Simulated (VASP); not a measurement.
# MgO (Fm-3m) in VASP: further runs, part 2 of 2

VASP 6.6.1.

## Step 3: Elastic constants, LDA

This run uses another cell than the first one, of 8.54 Å³/atom.

INCAR reads:

```
PREC     = Accurate       # precision mode
ENCUT    = 600            # plane-wave cutoff, eV
EDIFF    = 1E-8           # SCF threshold, eV
ISMEAR   = 0              # smearing method
SIGMA    = 0.01           # smearing width, eV
LREAL    = F              # projectors in reciprocal space
LASPH    = T              # aspherical terms in the spheres
NELM     = 60             # most SCF steps
ALGO     = Normal         # electronic algorithm
ISIF     = 3              # what is computed and relaxed
LWAVE    = F              # write WAVECAR
LCHARG   = F              # write CHGCAR
NBANDS   = 11             # bands
IBRION   = 6              # ionic algorithm
NFREE    = 2            
POTIM    = 0.015          # step
NSW      = 1              # ionic steps
```

KPOINTS reads:

```
Automatic mesh
0
Gamma
  10 10 10
```

POSCAR reads:

```
MgO
1.0
    0.0000000000      2.0438260750      2.0438260750
    2.0438260750      0.0000000000      2.0438260750
    2.0438260750      2.0438260750      0.0000000000
Mg O
1 1
Direct
    0.0000000000      0.0000000000      0.0000000000
    0.5000000000      0.5000000000      0.5000000000
```

Potentials or basis: VASP PAW LDA potentials, release 64 (Mg, O).

Started as:

```sh
$ cat potpaw_LDA.64/Mg/POTCAR potpaw_LDA.64/O/POTCAR > POTCAR
$ mpirun -np 1 vasp_std > vasp.out
```

OUTCAR:

```text
PREC = Accurate
   ENCUT = 600
   EDIFF = 1E-8
   ISMEAR = 0
   LREAL = F
   LASPH = T
   NELM = 60
   ISIF = 3
   IBRION = 6
   NFREE = 2
   POTIM = 0.015
   NSW = 1

 ion  position               nearest neighbor table
   1  0.000  0.000  0.000-   2 2.04   2 2.04   2 2.04   2 2.04   2 2.04   2 2.04
   2  0.500  0.500  0.500-   1 2.04   1 2.04   1 2.04   1 2.04   1 2.04   1 2.04

  LATTYP: Found a face centered cubic cell.
 ALAT       =     4.0876521500

  Lattice vectors:

 A1 = (   0.0000000000,   2.0438260750,   2.0438260750)
 A2 = (   2.0438260750,   0.0000000000,   2.0438260750)
 A3 = (   2.0438260750,   2.0438260750,   0.0000000000)

Analysis of symmetry for initial positions (statically):
=====================================================================
 Subroutine PRICEL returns:
 Original cell was already a primitive cell.

 Routine SETGRP: Setting up the symmetry group for a
 face centered cubic supercell.

 Subroutine GETGRP returns: Found 48 space group operations
 (whereof 48 operations were pure point group operations)
 out of a pool of 48 trial point group operations.

The static configuration has the point symmetry O_h .

Analysis of symmetry for dynamics (positions and initial velocities):
=====================================================================
 Subroutine PRICEL returns:
 Original cell was already a primitive cell.
[... 701 lines left out ...]
  in kB       81.1307527     79.9710084     79.9710084     -0.0000000     -0.0000000      0.0000000
  external PRESSURE =      80.3575899 kB  Pullay stress =       0.0000000 kB
[... 17 lines left out ...]
  FREE ENERGIE OF THE ION-ELECTRON SYSTEM (eV)
  ---------------------------------------------------
  free  energy   TOTEN  =       -13.4288306526 eV

  energy  without entropy=      -13.4288306526  energy(sigma->0) =      -13.42883065

 INTERNAL STRAIN TENSORS FROM STRAINED CELLS
 ============================================

 INTERNAL STRAIN TENSOR FOR ION    1 for displacements in x,y,z  (eV/Angst):
          X           Y           Z          XY          YZ          ZX
  --------------------------------------------------------------------------------
  x    -0.00000    -0.00000    -0.00000     0.00000     0.00000    -0.00000
  y    -0.00000    -0.00000     0.00000    -0.00000    -0.00000     0.00000
  z     0.00000     0.00000     0.00000     0.00000     0.00000     0.00000

 INTERNAL STRAIN TENSORS FROM DISPLACED ATOMS
 ============================================

 INTERNAL STRAIN TENSOR FOR ION    1 for displacements in x,y,z  (eV/Angst):
          X           Y           Z          XY          YZ          ZX
  --------------------------------------------------------------------------------
  x     0.00000     0.00000     0.00000     0.00000     0.00000     0.00000
  y     0.00000     0.00000     0.00000     0.00000     0.00000     0.00000
  z     0.00000     0.00000     0.00000     0.00000     0.00000     0.00000

 INTERNAL STRAIN TENSOR FOR ION    2 for displacements in x,y,z  (eV/Angst):
          X           Y           Z          XY          YZ          ZX
  --------------------------------------------------------------------------------
  x     0.00000     0.00000     0.00000     0.00000     0.00000     0.00000
  y     0.00000     0.00000     0.00000     0.00000     0.00000     0.00000
  z     0.00000     0.00000     0.00000     0.00000     0.00000     0.00000

 Eigenvectors and eigenvalues of the dynamical matrix
 ----------------------------------------------------

   1 f  =   13.961761 THz    87.724335 2PiTHz  465.714234 cm-1    57.741180 meV
             X         Y         Z           dx          dy          dz
      0.000000  0.000000  0.000000     0.000000    0.000000   -0.630263
      2.043826  2.043826  2.043826     0.000000    0.000000    0.776382
[... 21 lines left out ...]
   6 f/i=    0.003679 THz     0.023115 2PiTHz    0.122714 cm-1     0.015215 meV
             X         Y         Z           dx          dy          dz
      0.000000  0.000000  0.000000     0.605165   -0.327817   -0.359277
      2.043826  2.043826  2.043826     0.491270   -0.266120   -0.291659

--------------------------------------------------------------------------------------------------------

 ELASTIC MODULI CONTR FROM IONIC RELAXATION (kBar)
 Direction    XX          YY          ZZ          XY          YZ          ZX
 --------------------------------------------------------------------------------
 XX           0.0000      0.0000      0.0000      0.0000      0.0000      0.0000
 YY           0.0000      0.0000      0.0000      0.0000      0.0000      0.0000
 ZZ           0.0000      0.0000      0.0000      0.0000      0.0000      0.0000
 XY           0.0000      0.0000      0.0000      0.0000      0.0000      0.0000
 YZ           0.0000      0.0000      0.0000      0.0000      0.0000      0.0000
 ZX           0.0000      0.0000      0.0000      0.0000      0.0000      0.0000
 --------------------------------------------------------------------------------

 TOTAL ELASTIC MODULI (kBar)
 Direction    XX          YY          ZZ          XY          YZ          ZX
 --------------------------------------------------------------------------------
 XX        4084.8805   1005.5750   1005.5750      0.0000      0.0000     -0.0000
 YY        1005.5750   4084.8805   1005.5750      0.0000     -0.0000     -0.0000
 ZZ        1005.5750   1005.5750   4084.8805      0.0000     -0.0000     -0.0000
 XY           0.0000      0.0000      0.0000   1632.1242      0.0000      0.0000
 YZ           0.0000     -0.0000     -0.0000      0.0000   1632.1242     -0.0000
 ZX          -0.0000     -0.0000     -0.0000      0.0000     -0.0000   1632.1242
 --------------------------------------------------------------------------------
```

stdout:

```text
POSCAR found type information on POSCAR MgO
 POSCAR found :  2 types and       2 ions
 scaLAPACK will be used
 LDA part: xc-table for (Slater(with rela. corr.)+CA(PZ))
 , standard interpolation
 POSCAR, INCAR and KPOINTS ok, starting setup
 FFT: planning ... GRIDC
 FFT: planning ... GRID_SOFT
 FFT: planning ... GRID
 WAVECAR not read
 entering main loop
 Found     2 degrees of freedom:
 Adding 6 more for cell shape distortion
 Finite differences POTIM= 0.01500 DOF=   8
 bond charge predicted
 Finite differences progress:
 bond charge predicted
 Finite differences progress:
 bond charge predicted
 Finite differences progress:
 bond charge predicted
 Finite differences progress:
 bond charge predicted
 Finite differences progress:
 bond charge predicted
 Finite differences progress:
 bond charge predicted
 Finite differences progress:
 bond charge predicted
 Finite differences progress:
 bond charge predicted
 Finite differences progress:
 bond charge predicted
 Finite differences progress:
 bond charge predicted
 Finite differences progress:
 bond charge predicted
 Finite differences progress:
 bond charge predicted
 Finite differences progress:
 bond charge predicted
 Finite differences progress:
 bond charge predicted
 Finite differences progress:
 bond charge predicted
 Finite differences progress:
```

Run time: 5.4 min. Hardware: 1 thread of Intel Xeon 8259CL, shared host; peak memory 0.25 GiB.

Results:

- Elastic constants C11, C12, C44: 416, 109, 163 GPa
- Voigt bulk modulus: 211 GPa
- Highest phonon frequency at Γ, LO-TO splitting left out: 466 cm⁻¹

Phonon frequencies in cm⁻¹ (negative: imaginary):
```csv
q point,frequencies
"(0.000, 0.000, 0.000)",0 0 0 466 466 466
```

Elastic tensor in Voigt notation (GPa, in the Cartesian axes of the cell as first typed):
```
416 109 109   0   0   0
109 416 109   0   0   0
109 109 416   0   0   0
  0   0   0 163   0   0
  0   0   0   0 163   0
  0   0   0   0   0 163
```

Clamped-ion elastic tensor (GPa):
```
416 109 109   0   0   0
109 416 109   0   0   0
109 109 416   0   0   0
  0   0   0 163   0   0
  0   0   0   0 163   0
  0   0   0   0   0 163
```

Note on the elastic constants: the cell is under a pressure of 8.0 GPa, the mean of the first three numbers on the first "in kB" line of OUTCAR. That line isn't among those quoted here. By convention, VASP's IBRION = 6 tables give the curvature of the energy in logarithmic strain, while the moduli and stability follow from the slopes of stress against strain. In a stressed cell the two differ by the pressure in the nine constants of the upper-left block (C11, C12, …, C33). So 8.0 GPa was added to those nine, and the others, such as C44, are unchanged. That makes C11 416 GPa in place of 408, and the Voigt bulk modulus 211 GPa in place of 203. The table in the OUTCAR excerpt is as VASP printed it.

Caveat: the cell is under stress, which shifts elastic constants.

## Step 4: Elastic constants, LDA

This run uses another cell than the first one, of 8.66 Å³/atom.

INCAR reads:

```
SYSTEM = MgO
ALGO = Normal
EDIFF = 1E-8
ENCUT = 600
GGA = CA
IBRION = 6
ISIF = 3
ISMEAR = 0
LASPH = .True.
LCHARG = .False.
LREAL = .False.
LWAVE = .False.
NBANDS = 11
NELM = 60
NFREE = 2
NSW = 1
POTIM = 0.015
PREC = Accurate
SIGMA = 0.01
```

KPOINTS reads:

```
k-points
0
Gamma
  10 10 10
  0 0 0
```

POSCAR reads:

```
MgO
1.0
    0.0000000000      2.0537103591      2.0537103591
    2.0537103591      0.0000000000      2.0537103591
    2.0537103591      2.0537103591      0.0000000000
Mg O
1 1
Direct
    0.0000000000      0.0000000000      0.0000000000
    0.5000000000      0.5000000000      0.5000000000
```

Potentials or basis: VASP PAW LDA potentials, release 64 (Mg, O).

Started as:

```sh
$ cat potpaw_LDA.64/Mg/POTCAR potpaw_LDA.64/O/POTCAR > POTCAR
$ mpirun -np 1 vasp_std > vasp.out
```

OUTCAR:

```text
SYSTEM = MgO
   EDIFF = 1E-8
   ENCUT = 600
   GGA = CA
   IBRION = 6
   ISIF = 3
   ISMEAR = 0
   LASPH = .True.
   LREAL = .False.
   NELM = 60
   NFREE = 2
   NSW = 1
   POTIM = 0.015
   PREC = Accurate

 ion  position               nearest neighbor table
   1  0.000  0.000  0.000-   2 2.05   2 2.05   2 2.05   2 2.05   2 2.05   2 2.05
   2  0.500  0.500  0.500-   1 2.05   1 2.05   1 2.05   1 2.05   1 2.05   1 2.05

  LATTYP: Found a face centered cubic cell.
 ALAT       =     4.1074207182

  Lattice vectors:

 A1 = (   0.0000000000,   2.0537103591,   2.0537103591)
 A2 = (   2.0537103591,   0.0000000000,   2.0537103591)
 A3 = (   2.0537103591,   2.0537103591,   0.0000000000)

Analysis of symmetry for initial positions (statically):
=====================================================================
 Subroutine PRICEL returns:
 Original cell was already a primitive cell.

 Routine SETGRP: Setting up the symmetry group for a
 face centered cubic supercell.

 Subroutine GETGRP returns: Found 48 space group operations
 (whereof 48 operations were pure point group operations)
 out of a pool of 48 trial point group operations.

The static configuration has the point symmetry O_h .

Analysis of symmetry for dynamics (positions and initial velocities):
=====================================================================
 Subroutine PRICEL returns:
 Original cell was already a primitive cell.

 Routine SETGRP: Setting up the symmetry group for a
 face centered cubic supercell.

 Subroutine GETGRP returns: Found 48 space group operations
 (whereof 48 operations were pure point group operations)
 out of a pool of 48 trial point group operations.

The dynamic configuration has the point symmetry O_h .

 Subroutine INISYM returns: Found 48 space group operations
 (whereof 48 operations are pure point group operations),
 and found     1 'primitive' translations

----------------------------------------------------------------------------------------

                                     Primitive cell

  volume of cell :      17.3240

  direct lattice vectors                    reciprocal lattice vectors
     0.000000000  2.053710359  2.053710359    -0.243461790  0.243461790  0.243461790
     2.053710359  0.000000000  2.053710359     0.243461790 -0.243461790  0.243461790
     2.053710359  2.053710359  0.000000000     0.243461790  0.243461790 -0.243461790

  length of vectors
     2.904385043  2.904385043  2.904385043     0.421688190  0.421688190  0.421688190

  position of ions in fractional coordinates (direct lattice)
[... 237 lines left out ...]

 number of electron       7.9999997 magnetization

------------------------ aborting loop because EDIFF is reached ----------------------------------------
[... 67 lines left out ...]
--------------------------------------- Ionic step       17  -------------------------------------------

 number of electron       7.9999999 magnetization

 Free energy of the ion-electron system (eV)
  ---------------------------------------------------
  ext. energy  EPLUGINS =         0.00000000
  ---------------------------------------------------
  free energy    TOTEN  =       -13.43964473 eV

  energy without entropy =      -13.43964473  energy(sigma->0) =      -13.43964473

 E-fermi :   3.5579     XC(G=0): -11.9607

 val. band max:        3.4753606647   @ k =   0.0000   0.0000   0.0000
 cond. band min:       8.9050707168   @ k =   0.0000   0.0000   0.0000
 fundamental gap:      5.4297100522
 Fermi energy:         3.5578950343

 k-point     1 :       0.0000    0.0000    0.0000
  band No.  band energies     occupation
      1     -13.9396      2.00000
      2       3.4751      2.00000
      3       3.4754      2.00000
      4       3.4754      2.00000
      5       8.9051      0.00000
      6      19.4120      0.00000
      7      19.4126      0.00000
      8      19.4126      0.00000
      9      23.6378      0.00000
     10      25.3779      0.00000
     11      25.3788      0.00000
[... 309 lines left out ...]
 k-point    24 :       0.4000    0.3000    0.0000
  band No.  band energies     occupation
      1     -12.4553      2.00000
      2      -0.4083      2.00000
      3       2.0310      2.00000
      4       2.2761      2.00000
      5      13.3811      0.00000
      6      13.9080      0.00000
      7      17.6127      0.00000
      8      22.3372      0.00000
      9      22.5620      0.00000
     10      28.9825      0.00000
     11      31.7128      0.00000

 [... further k-points ...]
[... 5 lines left out ...]
  --------------------------------------------------------------------------------------
  -------------------------------------------------------------------------------------
  Total        0.5542585      0.5424874      0.5424874     -0.0000000     -0.0000000      0.0000000
  in kB       51.2596190     50.1709882     50.1709882     -0.0000000     -0.0000000      0.0000000
  external PRESSURE =      50.5338652 kB  Pullay stress =       0.0000000 kB
[... 17 lines left out ...]
  FREE ENERGIE OF THE ION-ELECTRON SYSTEM (eV)
  ---------------------------------------------------
  free  energy   TOTEN  =       -13.4396447312 eV

  energy  without entropy=      -13.4396447312  energy(sigma->0) =      -13.43964473

 INTERNAL STRAIN TENSORS FROM STRAINED CELLS
 ============================================

 INTERNAL STRAIN TENSOR FOR ION    1 for displacements in x,y,z  (eV/Angst):
          X           Y           Z          XY          YZ          ZX
  --------------------------------------------------------------------------------
  x     0.00000    -0.00000    -0.00000    -0.00000    -0.00000    -0.00000
  y     0.00000     0.00000     0.00000     0.00000    -0.00000     0.00000
  z     0.00000    -0.00000    -0.00000     0.00000    -0.00000    -0.00000

 INTERNAL STRAIN TENSORS FROM DISPLACED ATOMS
 ============================================

 INTERNAL STRAIN TENSOR FOR ION    1 for displacements in x,y,z  (eV/Angst):
          X           Y           Z          XY          YZ          ZX
  --------------------------------------------------------------------------------
  x     0.00000     0.00000     0.00000     0.00000     0.00000     0.00000
  y     0.00000     0.00000     0.00000     0.00000     0.00000     0.00000
  z     0.00000     0.00000     0.00000     0.00000     0.00000     0.00000

 INTERNAL STRAIN TENSOR FOR ION    2 for displacements in x,y,z  (eV/Angst):
          X           Y           Z          XY          YZ          ZX
  --------------------------------------------------------------------------------
  x     0.00000     0.00000     0.00000     0.00000     0.00000     0.00000
  y     0.00000     0.00000     0.00000     0.00000     0.00000     0.00000
  z     0.00000     0.00000     0.00000     0.00000     0.00000     0.00000

 Eigenvectors and eigenvalues of the dynamical matrix
 ----------------------------------------------------

   1 f  =   13.532879 THz    85.029584 2PiTHz  451.408239 cm-1    55.967463 meV
             X         Y         Z           dx          dy          dz
      0.000000  0.000000  0.000000     0.000000    0.630258    0.000000
      2.053710  2.053710  2.053710     0.000000   -0.776386    0.000000
[... 21 lines left out ...]
   6 f/i=    0.003482 THz     0.021875 2PiTHz    0.116132 cm-1     0.014398 meV
             X         Y         Z           dx          dy          dz
      0.000000  0.000000  0.000000     0.000000    0.000000    0.776386
      2.053710  2.053710  2.053710     0.000000    0.000000    0.630258

--------------------------------------------------------------------------------------------------------

 ELASTIC MODULI CONTR FROM IONIC RELAXATION (kBar)
 Direction    XX          YY          ZZ          XY          YZ          ZX
 --------------------------------------------------------------------------------
 XX           0.0000      0.0000      0.0000      0.0000      0.0000      0.0000
 YY           0.0000      0.0000      0.0000      0.0000      0.0000      0.0000
 ZZ           0.0000      0.0000      0.0000      0.0000      0.0000      0.0000
 XY           0.0000      0.0000      0.0000      0.0000      0.0000      0.0000
 YZ           0.0000      0.0000      0.0000      0.0000      0.0000      0.0000
 ZX           0.0000      0.0000      0.0000      0.0000      0.0000      0.0000
 --------------------------------------------------------------------------------

 TOTAL ELASTIC MODULI (kBar)
 Direction    XX          YY          ZZ          XY          YZ          ZX
 --------------------------------------------------------------------------------
 XX        3846.4126    991.1705    991.1705      0.0000      0.0000     -0.0000
 YY         991.1705   3846.4126    991.1705     -0.0000      0.0000      0.0000
 ZZ         991.1705    991.1705   3846.4126     -0.0000      0.0000      0.0000
 XY           0.0000     -0.0000     -0.0000   1607.9955      0.0000     -0.0000
 YZ           0.0000      0.0000      0.0000      0.0000   1607.9955      0.0000
 ZX          -0.0000      0.0000      0.0000     -0.0000      0.0000   1607.9955
 --------------------------------------------------------------------------------
```

stdout:

```text
POSCAR found type information on POSCAR MgO
 POSCAR found :  2 types and       2 ions
 scaLAPACK will be used
 LDA part: xc-table for (Slater(with rela. corr.)+CA(PZ))
 , standard interpolation
 POSCAR, INCAR and KPOINTS ok, starting setup
 FFT: planning ... GRIDC
 FFT: planning ... GRID_SOFT
 FFT: planning ... GRID
 WAVECAR not read
 entering main loop
 Found     2 degrees of freedom:
 Adding 6 more for cell shape distortion
 Finite differences POTIM= 0.01500 DOF=   8
 bond charge predicted
 Finite differences progress:
 bond charge predicted
 Finite differences progress:
 bond charge predicted
 Finite differences progress:
 bond charge predicted
 Finite differences progress:
 bond charge predicted
 Finite differences progress:
 bond charge predicted
 Finite differences progress:
 bond charge predicted
 Finite differences progress:
 bond charge predicted
 Finite differences progress:
 bond charge predicted
 Finite differences progress:
 bond charge predicted
 Finite differences progress:
 bond charge predicted
 Finite differences progress:
 bond charge predicted
 Finite differences progress:
 bond charge predicted
 Finite differences progress:
 bond charge predicted
 Finite differences progress:
 bond charge predicted
 Finite differences progress:
 bond charge predicted
 Finite differences progress:
```

Wall time 5.5 min (1 thread of Intel Xeon 8259CL, shared host); peak memory 0.25 GiB.

What came out:

```
Elastic constants C11, C12, C44                         : 390, 104, 161 GPa
Voigt bulk modulus                                      : 199 GPa
Highest phonon frequency at Γ, LO-TO splitting left out : 451 cm⁻¹
```

Phonon frequencies in cm⁻¹ (negative: imaginary):
| q point | frequencies |
| --- | --- |
| (0.000, 0.000, 0.000) | 0 0 0 451 451 451 |

Elastic tensor in Voigt notation (GPa, in the Cartesian axes of the cell as first typed):
```
390 104 104   0   0   0
104 390 104   0   0   0
104 104 390   0   0   0
  0   0   0 161   0   0
  0   0   0   0 161   0
  0   0   0   0   0 161
```

Clamped-ion elastic tensor (GPa):
```
390 104 104   0   0   0
104 390 104   0   0   0
104 104 390   0   0   0
  0   0   0 161   0   0
  0   0   0   0 161   0
  0   0   0   0   0 161
```

Note on the elastic constants: here the cell is under a pressure of 5.0 GPa, so 5.0 GPa was added to the nine constants of the upper-left block (C11, C12, …, C33). The stress quoted in this step is from later in the run. That makes C11 390 GPa in place of 385, and the Voigt bulk modulus 199 GPa in place of 194. The table in the OUTCAR excerpt is as VASP printed it.

Caveat: the cell is under stress, which shifts elastic constants.
